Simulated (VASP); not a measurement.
**YbFe3: single point with PBE**

The system is YbFe3.

```
Yb Fe
1.0
     4.04159    0.00000    0.00000
     0.00000    4.04159    0.00000
     0.00000    0.00000    4.04159
Yb Fe
1 3
Direct
  0.00000 0.00000 0.00000
  0.00000 0.50000 0.50000
  0.50000 0.50000 0.00000
  0.50000 0.00000 0.50000
```

- Program: VASP 6.6.1
- Task: single point
- Functional: PBE
- Potentials or basis: VASP PAW PBE potentials, release 64 (Yb, Fe)
- Cutoff: 520 eV
- k mesh: 8 × 8 × 8
- Occupations: gaussian, width 0.05 eV
- Spin: collinear spin, ferromagnetic start
- Starting moments: [0.0, 2.79, 2.79, 2.79] μB
- Dipole correction: no
- Further INCAR settings: ALGO = Normal; EDIFF = 1e-06; NBANDS = 36

```
Pressure                                              : -7.8 GPa
Net moment                                            : 7.64 μB per cell
Site moments                                          : Yb +0.23; Fe +2.53 μB
Valence electrons inside the program's atomic spheres : Yb 22.34; Fe 6.90
```

Levels at points of the mesh, in eV from the Fermi level:
Spin up:
```
           k point  band 24  band 25  band 26  band 27  band 28  band 29  band 30  band 31  band 32  band 33
(0.00, 0.00, 0.00)    -0.75    -0.75    -0.75    -0.66     2.66     2.66     2.66     2.72     2.72     6.30
(0.50, 0.00, 0.00)    -0.65    -0.64    -0.64    -0.63    -0.62     2.18     2.18     2.47     5.52     6.14
(0.50, 0.50, 0.00)    -0.68    -0.66    -0.66    -0.61    -0.55     0.57     0.57     3.25     3.25     6.10
(0.50, 0.50, 0.50)    -0.71    -0.71    -0.71     0.00     1.12     1.12     1.12     1.45     1.45     1.45
```
Spin down:
```csv
k point,band 19,band 20,band 21,band 22,band 23,band 24
"(0.00, 0.00, 0.00)",0.17,0.17,0.17,1.34,1.34,1.51
"(0.50, 0.00, 0.00)",-0.21,-0.17,-0.17,0.48,0.71,0.71
"(0.50, 0.50, 0.00)",-0.14,-0.04,-0.04,0.05,0.06,0.45
"(0.50, 0.50, 0.50)",0.21,0.44,0.44,0.45,0.46,0.46
```

Run time: 13 min on 1 thread of Intel Xeon 8259CL, on a shared host, peak memory 0.3 GiB.

Caveat: the cell stands under tension; spin-orbit coupling is left out, which moves the levels of the heavy elements. The state reached can hang on the start; a lower one may exist.
